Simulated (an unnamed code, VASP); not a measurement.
W in VASP and in the unnamed code

Contents of INCAR:

```
PREC     = Accurate       # precision mode
ENCUT    = 600            # plane-wave cutoff, eV
EDIFF    = 1E-6           # SCF threshold, eV
ISMEAR   = 0              # smearing method
SIGMA    = 0.1            # smearing width, eV
LREAL    = F              # projectors in reciprocal space
LASPH    = T              # aspherical terms in the spheres
NELM     = 100            # most SCF steps
ALGO     = Fast           # electronic algorithm
ISIF     = 3              # what is computed and relaxed
LWAVE    = F              # write WAVECAR
LCHARG   = F              # write CHGCAR
GGA      = PS             # functional
IBRION   = 2              # ionic algorithm
NSW      = 100            # ionic steps
EDIFFG   = -0.01          # ionic threshold
```

File KPOINTS:

```
Automatic mesh
0
Gamma
  21 21 6
```

The input POSCAR:

```
W
1.0
    2.7602479188      0.0000000000      0.0000000000
   -1.3801239594      2.3904448184      0.0000000000
    0.0000000000      0.0000000000      9.7305738971
W
4
Direct
    0.0000000000      0.0000000000      0.0000000000
    0.0000000000      0.0000000000      0.5000000000
    0.3333333333      0.6666666667      0.7500000000
    0.6666666667      0.3333333333      0.2500000000
```

Input for the unnamed code:

```yaml
crystal:
  lattice:
    - [2.7602479188, 0.0, 0.0]
    - [-1.3801239594, 2.3904448184, 0.0]
    - [0.0, 0.0, 9.7305738971]
  atoms:
    - { symbol: W, position: [0.0, 0.0, 0.0] }
    - { symbol: W, position: [0.0, 0.0, 0.5] }
    - { symbol: W, position: [0.3333333333, 0.6666666667, 0.75] }
    - { symbol: W, position: [0.6666666667, 0.3333333333, 0.25] }
basis:
  ecutwfc: 420
kpoints:
  mp_grid: { grid: [21, 21, 6] }
hamiltonian:
  xc: pbesol
scf:
  occupations: { method: gaussian, width: 0.1 }
output:
  forces: true
  stress: true
  eigenvalues: true
relax:
  adjacent_minimum: "off"
  f_tol: 0.01
  max_steps: 80
  cell: { stress_tol: 0.05 }
```

Alike in both runs: task relaxation of cell and atoms; functional PBEsol; k mesh 21 × 21 × 6; occupations gaussian, width 0.1 eV; no spin polarisation.

|  | VASP | unnamed code |
| --- | --- | --- |
| version | VASP 6.6.1 | unnamed code |
| potentials or method | VASP PAW PBE potentials, release 64 (W_sv) | scalar-relativistic, plane waves, PAW |
| plane-wave cutoff (eV) | 600 | 420 |
| valence electrons in the cell | 56 | 56 |

The unnamed code gave:

| Item | Value |
| --- | --- |
| gap on the k mesh at the Fermi level, each at its own relaxed structure (eV) | none |
| relaxed volume (Å³/atom) | 16.02 |
| relaxed length of the cell vector where the two differ most in proportion (Å) | 2.759 |

Q: Estimate VASP's values.

A: gap on the k mesh at the Fermi level, each at its own relaxed structure (eV): none; relaxed volume (Å³/atom): 16.06; relaxed length of the cell vector where the two differ most in proportion (Å): 2.762.

VASP's potentials were made for PBE, not for PBEsol. A gap of «none» marks a metal or a gap that the smearing closes.

Neither program's run includes spin-orbit coupling.
